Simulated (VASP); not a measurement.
# Be (Fd-3m) in VASP: further runs, part 2 of 2

VASP 6.6.1. Earlier steps stand in the parts before.

### 5 Single point, PBE

The input, INCAR:

```
SYSTEM = Be
PREC = Accurate
ENCUT = 520
EDIFF = 1E-6
ISMEAR = -1
SIGMA = 0.06122561905347299
LREAL = .FALSE.
LASPH = .TRUE.
NELM = 80
ALGO = Normal
ISIF = 2
LWAVE = .FALSE.
LCHARG = .TRUE.
GGA = PE
LELF = .TRUE.
LVHAR = .TRUE.
NBANDS = 9
```

The input, KPOINTS:

```
Automatic mesh
0
G
  19 19 19
  0 0 0
```

The input, POSCAR:

```
Be
1.0
    0.0000000000      2.3990815178      2.3990815178
    2.3990815178      0.0000000000      2.3990815178
    2.3990815178      2.3990815178      0.0000000000
Be
2
Direct
    0.0000000000      0.0000000000      0.0000000000
    0.2500000000      0.2500000000      0.2500000000
```

Potentials or basis: VASP PAW PBE potentials, release 64 (Be).

Started as:

```console
> cat potpaw_PBE.64/Be/POTCAR > POTCAR
> mpirun -np 1 vasp_std > vasp.out
```

OUTCAR:

```text
SYSTEM = Be
   PREC = Accurate
   ENCUT = 520
   EDIFF = 1E-6
   ISMEAR = -1
   LREAL = .FALSE.
   LASPH = .TRUE.
   NELM = 80
   ISIF = 2
   GGA = PE

 ion  position               nearest neighbor table
   1  0.000  0.000  0.000-   2 2.08   2 2.08   2 2.08   2 2.08
   2  0.250  0.250  0.250-   1 2.08   1 2.08   1 2.08   1 2.08

  LATTYP: Found a face centered cubic cell.
 ALAT       =     4.7981630356

  Lattice vectors:

 A1 = (   0.0000000000,   2.3990815178,   2.3990815178)
 A2 = (   2.3990815178,   0.0000000000,   2.3990815178)
 A3 = (   2.3990815178,   2.3990815178,   0.0000000000)

Analysis of symmetry for initial positions (statically):
=====================================================================
 Subroutine PRICEL returns:
 Original cell was already a primitive cell.

 Routine SETGRP: Setting up the symmetry group for a
 face centered cubic supercell.

 Subroutine GETGRP returns: Found 48 space group operations
 (whereof 24 operations were pure point group operations)
 out of a pool of 48 trial point group operations.

The static configuration has the point symmetry T_d .
 The point group associated with its full space group is O_h .

Analysis of symmetry for dynamics (positions and initial velocities):
=====================================================================
 Subroutine PRICEL returns:
 Original cell was already a primitive cell.

 Routine SETGRP: Setting up the symmetry group for a
 face centered cubic supercell.

 Subroutine GETGRP returns: Found 48 space group operations
 (whereof 24 operations were pure point group operations)
 out of a pool of 48 trial point group operations.

The dynamic configuration has the point symmetry T_d .
 The point group associated with its full space group is O_h .

 Subroutine INISYM returns: Found 48 space group operations
 (whereof 24 operations are pure point group operations),
 and found     1 'primitive' translations

----------------------------------------------------------------------------------------

                                     Primitive cell

  volume of cell :      27.6163

  direct lattice vectors                    reciprocal lattice vectors
     0.000000000  2.399081518  2.399081518    -0.208413093  0.208413093  0.208413093
     2.399081518  0.000000000  2.399081518     0.208413093 -0.208413093  0.208413093
     2.399081518  2.399081518  0.000000000     0.208413093  0.208413093 -0.208413093

  length of vectors
     3.392813620  3.392813620  3.392813620     0.360982066  0.360982066  0.360982066

  position of ions in fractional coordinates (direct lattice)
     0.000000000  0.000000000  0.000000000
     0.250000000  0.250000000  0.250000000

  ion indices of the primitive-cell ions
   primitive index   ion index
                 1           1
                 2           2

----------------------------------------------------------------------------------------

 KPOINTS: Automatic mesh

Automatic generation of k-mesh.
 Grid dimensions read from file:
 generate k-points for:   19   19   19

 Generating k-lattice:

  Cartesian coordinates                     Fractional coordinates (reciprocal lattice)
    -0.010969110  0.010969110  0.010969110     0.052631579  0.000000000  0.000000000
     0.010969110 -0.010969110  0.010969110     0.000000000  0.052631579  0.000000000
     0.010969110  0.010969110 -0.010969110     0.000000000  0.000000000  0.052631579

  Length of vectors
     0.018999056  0.018999056  0.018999056

  Shift w.r.t. Gamma in fractional coordinates (k-lattice)
     0.000000000  0.000000000  0.000000000

 Subroutine IBZKPT returns following result:
 ===========================================

 Found    220 irreducible k-points:

 Following reciprocal coordinates:
            Coordinates               Weight
  0.000000  0.000000  0.000000      1.000000
  0.052632  0.000000  0.000000      8.000000
  0.105263  0.000000  0.000000      8.000000
  0.157895  0.000000  0.000000      8.000000
  0.210526  0.000000  0.000000      8.000000
  0.263158  0.000000  0.000000      8.000000
[... 16 lines left out ...]
 -0.315789  0.052632  0.000000     24.000000
 -0.263158  0.052632  0.000000     24.000000
 [... further k-points ...]
   k-points           NKPTS =    220   k-points in BZ     NKDIM =    220   number of bands    NBANDS=      9
   number of dos      NEDOS =    301   number of ions     NIONS =      2
   total plane-waves  NPLWV =  21952
   dimension x,y,z NGX =    28 NGY =   28 NGZ =   28
   dimension x,y,z NGXF=    56 NGYF=   56 NGZF=   56
   ions per type =               2
   NGX,Y,Z   is equivalent  to a cutoff of  13.72, 13.72, 13.72 a.u.
   NGXF,Y,Z  is equivalent  to a cutoff of  27.44, 27.44, 27.44 a.u.
 SYSTEM =  Be
   PREC   = accura    normal or accurate (medium, high low for compatibility)
   ISTART =      0    job   : 0-new  1-cont  2-samecut
   ICHARG =      2    charge: 1-file 2-atom 10-const
   ISPIN  =      1    spin polarized calculation?
   LNONCOLLINEAR =      F non collinear calculations
   LSORBIT =      F    spin-orbit coupling
   LASPH  =      T    aspherical Exc in radial PAW
   ENCUT  =  520.0 eV  38.22 Ry    6.18 a.u.   6.31  6.31  6.31*2*pi/ulx,y,z
   NELM   =     80;   NELMIN=  2; NELMDL= -5     # of ELM steps
   EDIFF  = 0.1E-05   stopping-criterion for ELM
   LREAL  =      F    real-space projection
   EDIFFG = 0.1E-04   stopping-criterion for IOM
   NSW    =      0    number of steps for IOM
   IBRION =     -1    ionic relax: 0-MD 1-quasi-New 2-CG
   NFREE  =      0    steps in history (QN), initial steepest desc. (CG)
   ISIF   =      2    stress and relaxation
   ISYM   =      2    0-nonsym 1-usesym 2-fastsym
   POTIM  = 0.5000    time-step for ionic-motion
   TEBEG  =    0.0;   TEEND  =   0.0 temperature during run
   PSTRESS=    0.0 pullay stress
   NELECT =       4.0000    total number of electrons
   NUPDOWN=      -1.0000    fix difference up-down
   EMIN   =  10.00;   EMAX   =-10.00  energy-range for DOS
   EFERMI =   0.00;   METHOD = LEGACY
   ISMEAR =    -1;   SIGMA  =   0.06  broadening in eV -4-tet -1-fermi 0-gaus
   EFERMI_NEDOS =   21; number of points for ismear=-14 and -15
   IALGO  =     38    algorithm
   IMIX   =      4    mixing-type and parameters
     AMIX     =   0.40;   BMIX     =  1.00
     AMIX_MAG =   1.60;   BMIX_MAG =  1.00
  volume/ion in A,a.u.               =      13.81        93.18
  Fermi-wavevector in a.u.,A,eV,Ry     =   0.859752  1.624696 10.057064  0.739173
  Thomas-Fermi vector in A             =   1.977154
   LORBIT       =      0    0 simple, 1 ext, 2 COOP (PROOUT), +10 PAW based schemes
   GGA     = PE    functional components
   LHFCALC =     F    Hartree Fock is set to
   AEXX    =    0.0000 exact exchange contribution
   IVDW    =     0    specifies the selected vdW correction
   LEPSILON=     F    determine dielectric tensor
   LRPA    =     F    only Hartree local field effects (RPA)
 non-spin polarized calculation
  energy-cutoff  :      520.00
  volume of cell :       27.62
 maximum number of plane-waves:       757
 NGX is ok and might be reduce to    28

 number of electron       4.0000000 magnetization

 Free energy of the ion-electron system (eV)
  ---------------------------------------------------
  ext. energy  EPLUGINS =         0.00000000
  ---------------------------------------------------
  free energy    TOTEN  =        -4.25396871 eV

  energy without entropy =       -4.24386855  energy(sigma->0) =       -4.24891863

 E-fermi :   2.1237     XC(G=0):  -8.7295

 val. band max:        2.1034058867   @ k =  -0.3684   0.4211   0.1579
 cond. band min:       2.1312794901   @ k =   0.3684   0.1579   0.0526
 fundamental gap:      0.0278736034
 Fermi energy:         2.1236516560

 k-point     1 :       0.0000    0.0000    0.0000
  band No.  band energies     occupation
      1      -5.4325      2.00000
      2       7.0880      0.00000
      3       7.0880      0.00000
      4       7.0880      0.00000
      5       9.6774      0.00000
      6       9.6774      0.00000
      7       9.6774      0.00000
      8      16.9303      0.00000
      9      17.1464      0.00000
[... 265 lines left out ...]
 k-point    24 :      -0.2632    0.0526    0.0000
  band No.  band energies     occupation
      1      -4.1707      2.00000
      2       2.3175      0.08094
      3       5.2772      0.00000
      4       5.9723      0.00000
      5      10.8928      0.00000
      6      11.3546      0.00000
      7      12.3693      0.00000
      8      14.9863      0.00000
      9      16.4297      0.00000

 [... further k-points ...]

------------------------ aborting loop because EDIFF is reached ----------------------------------------

  FORCE on cell =-STRESS in cart. coord.  units (eV):
  Direction    XX          YY          ZZ          XY          YZ          ZX
  --------------------------------------------------------------------------------------
  -------------------------------------------------------------------------------------
  Total        0.5246820      0.5246820      0.5246820     -0.0000000     -0.0000000      0.0000000
  in kB       30.4397963     30.4397963     30.4397963     -0.0000000     -0.0000000      0.0000000
  external PRESSURE =      30.4397963 kB  Pullay stress =       0.0000000 kB

 VOLUME and BASIS-vectors are now :
 -----------------------------------------------------------------------------
  energy-cutoff  :      520.00
  volume of cell :       27.62
      direct lattice vectors                 reciprocal lattice vectors
     0.000000000  2.399081518  2.399081518    -0.208413093  0.208413093  0.208413093
     2.399081518  0.000000000  2.399081518     0.208413093 -0.208413093  0.208413093
     2.399081518  2.399081518  0.000000000     0.208413093  0.208413093 -0.208413093

 POSITION                                       TOTAL-FORCE (eV/Angst)
 -----------------------------------------------------------------------------------
      0.00000      0.00000      0.00000        -0.000000     -0.000000     -0.000000
      1.19954      1.19954      1.19954         0.000000      0.000000      0.000000
 -----------------------------------------------------------------------------------
    total drift:                                0.000000      0.000000     -0.000000

  FREE ENERGIE OF THE ION-ELECTRON SYSTEM (eV)
  ---------------------------------------------------
  free  energy   TOTEN  =        -4.2539687068 eV

  energy  without entropy=       -4.2438685537  energy(sigma->0) =       -4.24891863
```

Run time: 18 s. Hardware: 1 thread of Intel Xeon 8481C, shared host; peak memory 0.18 GiB.

What came out:

```
Free energy            : -4.2540 eV
Pressure               : 3.0 GPa
Band gap on the k mesh : zero (bands 2 and 3 overlap by 6.59 eV)
```

Caveat: the cell stands under pressure.

### 6 The runs side by side

```csv
cell,k mesh,gap on the mesh (eV),pressure (GPa)
"a = 3.393 Å, angles 60.0°, 2 atoms",38 × 38 × 38,none,3.0
"a = 3.531 Å, angles 60.0°, 2 atoms",19 × 19 × 19,none,-2.3
"a = 3.417 Å, angles 60.0°, 2 atoms",19 × 19 × 19,none,1.9
"a = 3.393 Å, angles 60.0°, 2 atoms",19 × 19 × 19,none,3.0
```

Alike in all rows: task single point; level PBE; potentials or basis VASP PAW PBE potentials, release 64 (Be); no spin polarisation; cutoff (eV) 520; smearing fermi-dirac 0.0612256 eV.

Caveats: the cell stands under pressure (at least some runs).

Total energies depend on the potentials used, so only differences within one code and one set of settings carry meaning.

The gap in the log of VASP goes by the Fermi energy; the results here count the filled bands.